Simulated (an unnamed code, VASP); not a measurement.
## Li3Ta in VASP and in the unnamed code

```
CELL_PARAMETERS angstrom
-1.81313 1.81313 4.05011
1.81313 -1.81313 4.05011
1.81313 1.81313 -4.05011
ATOMIC_POSITIONS crystal
Li 0.50000 0.50000 0.00000
Li 0.25000 0.75000 0.50000
Li 0.75000 0.25000 0.50000
Ta 0.00000 0.00000 0.00000
```

Alike in both runs: task relaxation of cell and atoms; functional PBE; k mesh 6 × 6 × 6; occupations gaussian, width 0.1 eV; no spin polarisation.

|  | VASP | unnamed code |
| --- | --- | --- |
| version | VASP 6.6.1 | unnamed code |
| potentials or method | VASP PAW PBE potentials, release 64 (Li_sv, Ta_pv) | scalar-relativistic, plane waves, PAW |
| plane-wave cutoff (eV) | 600 | 420 |
| valence electrons in the cell | 20 | 22 |

|  | VASP | unnamed code | unnamed code less VASP |
| --- | --- | --- | --- |
| gap on the k mesh at the Fermi level, each at its own relaxed structure (eV) | none | none | - |
| relaxed volume (Å³/atom) | 16.46 | 16.44 | -0.019 |
| relaxed length of the cell vector where the two differ most in proportion (Å) | 5.336 | 5.377 | +0.0411 |

A gap of «none» marks a metal or a gap that the smearing closes. VASP's potentials hold 20 valence electrons a cell and the unnamed code's 22, so a difference there can come from the potentials and not from the codes.

The k mesh is coarse, so the values compare programs but aren't converged. Neither program's run includes spin-orbit coupling. Noted on VASP's run: the cutoff is under 1.25 times that of the potentials, so the pressure is a little rough; the volume moved by over 15 %.

Cost of the runs:

|  | VASP | unnamed code |
| --- | --- | --- |
| wall time | not given | 15 s |
| run on | 1 core | 1 thread |
| processor | virtual AMD Turin | Arm Neoverse V1 |
| launch command | `mpirun -np 1 vasp_std > vasp.out` | `dft run input.yaml --threads 1 --pin off --max-ram 2560MiB --backend cpu --events-out ev --progress --plain --runs-dir out` |

Each run was timed once on a shared host, so it is rough. The unnamed code's time covers its whole relaxation, of 7 steps. The unnamed code was a development build.
